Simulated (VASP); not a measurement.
A run of VASP 6.6.1 is set up as follows.

The input INCAR:

```
SYSTEM = Y2Sn5
  PREC = Accurate
  ENCUT = 400
  EDIFF = 1E-6
  ISMEAR = 1
  SIGMA = 0.15
  LREAL = .False.
  LASPH = .True.
  NELM = 120
  ALGO = Normal
  ISIF = 2
  LWAVE = .False.
  LCHARG = .False.
  GGA = PE
  NBANDS = 55
  GGA_COMPAT = .False.
```

The input KPOINTS:

```
regular mesh
0
Gamma
  3 3 2
  0 0 0
```

Contents of POSCAR:

```
Y2Sn5
1.0
    4.6652950000      0.0000000000      0.0000000000
    0.0000000000      4.6652950000      0.0000000000
    0.0000000000      0.0000000000      9.3305900000
Sn Y
5 2
Direct
    0.0150700009      0.5000007502      0.2534427083
    0.5191583812      0.0001946286      0.2548650193
    0.5039053265      0.4999975350     -0.0004322342
   -0.1467999344      0.4999726705      0.6956308229
    0.4666105788     -0.0000160762      0.7415047709
    0.0008644684      0.0000102887     -0.0010626338
    0.0200924057     -0.0000347245      0.4888085319
```

Potentials or basis: VASP PAW PBE potentials, release 64 (Sn_d, Y_sv).

Launch:

```bash
$ cat potpaw_PBE.64/Sn_d/POTCAR potpaw_PBE.64/Y_sv/POTCAR > POTCAR
$ mpirun -np 1 vasp_std > vasp.out
```

Problem. Estimate the largest force.

Solution. 0.672 eV/Å.

Problem. What does it give for the pressure?

Solution. -0.9 GPa.

Problem. Predict the band gap on the k mesh.

Solution. Zero (bands 46 and 47 overlap by 0.71 eV).

Forces in eV/Å, atoms in the order of the input:
```
Sn  -0.053  0.001 -0.038
Sn  -0.088 -0.001 -0.045
Sn  -0.062  0.000 -0.065
Sn   0.453  0.000  0.496
Sn  -0.008  0.000 -0.172
Y   -0.044  0.000 -0.129
Y   -0.198  0.000 -0.048
```

Caveat: the k points lie up to 0.45 Å⁻¹ apart, too coarse for converged energies and pressures of a metal; spin-orbit coupling is left out, which moves the levels of the heavy elements.

Cost: the PBE single point behind this (7 atoms in its input) needed 59 s of wall time on one MPI rank of Intel Xeon 8481C. The host was shared with other jobs.
